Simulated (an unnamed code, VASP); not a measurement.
**Bi2Te3 in VASP and in the unnamed code**

File INCAR:

```
PREC = Accurate
ENCUT = 520
EDIFF = 1E-6
ISMEAR = -1
SIGMA = 0.08
LREAL = F
LASPH = T
NELM = 60
ALGO = Normal
ISIF = 2
LWAVE = F
LCHARG = F
GGA = PE
NBANDS = 32
```

File KPOINTS:

```
regular mesh
0
Gamma
  7 7 7
```

Contents of POSCAR:

```
Bi2Te3
1.0
    2.2368605696      1.2914520519     10.1656700000
   -2.2368605696      1.2914520519     10.1656700000
    0.0000000000     -2.5829041039     10.1656700000
Bi Te
2 3
Direct
    0.4000000000      0.4000000000      0.4000000000
    0.6000000000      0.6000000000      0.6000000000
    0.0000000000      0.0000000000      0.0000000000
    0.2095000000      0.2095000000      0.2095000000
    0.7905000000      0.7905000000      0.7905000000
```

Input for the unnamed code:

```yaml
crystal:
  lattice:
    - [2.2368605696, 1.2914520519, 10.16567]
    - [-2.2368605696, 1.2914520519, 10.16567]
    - [0.0, -2.5829041039, 10.16567]
  atoms:
    - { symbol: Bi, position: [0.4, 0.4, 0.4] }
    - { symbol: Bi, position: [0.6, 0.6, 0.6] }
    - { symbol: Te, position: [0.0, 0.0, 0.0] }
    - { symbol: Te, position: [0.2095, 0.2095, 0.2095] }
    - { symbol: Te, position: [0.7905, 0.7905, 0.7905] }
kpoints:
  mp_grid: { grid: [7, 7, 7] }
  band_path:
    path:
      - [0.0, 0.0, 0.0]
      - [0.5, 0.5, 0.5]
      - [0.8225738034, 0.1774261966, 0.5]
      - [0.5, -0.1774261966, 0.1774261966]
      - [0.5, 0.0, 0.0]
      - [0.0, 0.0, 0.0]
      - [0.3387130983, -0.3387130983, 0.0]
      - [0.6612869017, 0.0, 0.3387130983]
      - [0.5, 0.0, 0.5]
    npoints: 5
scf:
  occupations: { method: fermi_dirac, width: 0.08 }
hamiltonian:
  xc: pbe
  pseudopotentials: { kind: all_electron, lapw: { basis_error: 0.001 } }
output:
  forces: true
  stress: true
  eigenvalues: true
```

Change from the starting cell: equal xx and yy strain of +2 %.

Alike in both runs: task single point; functional PBE; k mesh 7 × 7 × 7; occupations fermi-dirac, width 0.08 eV; no spin polarisation.

|  | VASP | unnamed code |
| --- | --- | --- |
| version | VASP 6.6.1 | unnamed code |
| potentials or method | VASP PAW PBE potentials, release 64 (Bi_d, Te), cutoff 520 eV | all-electron LAPW, scalar-relativistic |

The unnamed code gave:

```
pressure (GPa)                                                : -0.1
traceless stress, the component that is largest in VASP (GPa) : 0.20
rms of the force components (eV/Å)                            : 0.095
```

Task: Estimate VASP's values.

Result: Pressure (GPa): -0.1; traceless stress, the component that is largest in VASP (GPa): 0.19; rms of the force components (eV/Å): 0.091.

Atom by atom the forces differ by 0.004 eV/Å (rms over components). The unnamed code ran all-electron here, and VASP with PAW potentials.

Neither program's run includes spin-orbit coupling.

How long it took:

- unnamed code: 80 s of wall time on 2 threads of an Arm Neoverse V2, started by `dft run input.yaml --threads 2 --pin off --max-ram 6144MiB --backend cpu --events-out ev --progress --plain --runs-dir out`.

Each time is that of a single run on a shared host, so it is rough. A time includes anything else that the run computed. The unnamed code was a development build. These times show the scale of the cost.
